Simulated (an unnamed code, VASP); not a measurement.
# AlP in VASP and in the unnamed code

The input INCAR:

```
SYSTEM = AlP
PREC     = Accurate       ! precision mode
ENCUT    = 400            ! plane-wave cutoff, eV
EDIFF    = 1E-6           ! SCF threshold, eV
ISMEAR   = 0              ! smearing method
SIGMA    = 0.05           ! smearing width, eV
LREAL    = .FALSE.        ! projectors in reciprocal space
LASPH    = .TRUE.         ! aspherical terms in the spheres
NELM     = 120            ! most SCF steps
ALGO     = Normal         ! electronic algorithm
ISIF     = 2              ! what is computed and relaxed
LWAVE    = .FALSE.        ! write WAVECAR
LCHARG   = .FALSE.        ! write CHGCAR
LDIPOL   = .TRUE.       
IDIPOL   = 3            
DIPOL    = 0.5 0.5 0.367
GGA      = PE             ! functional
IVDW     = 12             ! dispersion correction
NBANDS   = 16             ! bands
GGA_COMPAT= .FALSE.      
NELMDL   = -8
```

KPOINTS

```
Automatic mesh
0
G
  9 9 1
  0 0 0
```

Contents of POSCAR:

```
AlP
1.0
    3.9263056458      0.0000000000      0.0000000000
   -1.9631528229      3.4002804323      0.0000000000
    0.0000000000      0.0000000000     17.5175017991
Al P
2 2
Direct
    0.3333333333      0.6666666667      0.2573854966
    0.3333333333      1.1666666667      0.4776652456
    0.6666666667      0.3333333333      0.2568859448
    0.6666666667      0.8333333333      0.4771656938
```

Input for the unnamed code:

```yaml
crystal:
  lattice:
    - [3.9263056458, 0.0, 0.0]
    - [-1.9631528229, 3.4002804323, 0.0]
    - [0.0, 0.0, 17.5175017991]
  atoms:
    - { symbol: Al, position: [0.3333333333, 0.6666666667, 0.2573854966] }
    - { symbol: P, position: [0.6666666667, 0.3333333333, 0.2568859448] }
    - { symbol: Al, position: [0.3333333333, 1.1666666667, 0.4776652456] }
    - { symbol: P, position: [0.6666666667, 0.8333333333, 0.4771656938] }
basis:
  ecutwfc: 420
kpoints:
  mp_grid: { grid: [9, 9, 1] }
hamiltonian:
  xc: pbe
  pseudopotentials: { kind: paw, paw: { folder: soft_1 } }
  dispersion: d3bj
scf:
  occupations: { method: gaussian, width: 0.05 }
output:
  forces: true
  eigenvalues: true
  write_density: true
  write_potential: true
  elf: true
  volumetric_format: npy
efield:
  axis: 3
  dipole_correction: true
  ramp_width: 0.04
```

Alike in both runs: task single point; functional PBE; dispersion D3(BJ); k mesh 9 × 9 × 1; occupations gaussian, width 0.05 eV; no spin polarisation.

|  | VASP | unnamed code |
| --- | --- | --- |
| version | VASP 6.6.1 | unnamed code |
| potentials or method | VASP PAW PBE potentials, release 64 (Al, P), cutoff 400 eV | scalar-relativistic, plane waves, PAW |
| valence electrons in the cell | 16 | 16 |

|  | VASP | unnamed code | unnamed code less VASP |
| --- | --- | --- | --- |
| gap on the k mesh at the Fermi level (eV) | 1.82 | 1.82 | -0.002 |
| least direct gap on the mesh (eV) | 1.82 | 1.82 | -0.002 |
| rms of the force components (eV/Å) | 0.071 | 0.071 | +0.0002 |

The unnamed code's warnings: xc potential rough in thin density.

Cost of the runs:

- unnamed code: 11 s of wall time on 1 thread of an Arm Neoverse V1, started by `dft run input.yaml --threads 1 --pin off --max-ram 3072MiB --backend cpu --events-out ev --progress --plain --runs-dir out`.

Each time is that of a single run on a host shared with other jobs, which can slow it. A time includes anything else that the run computed. The unnamed code was a development build.
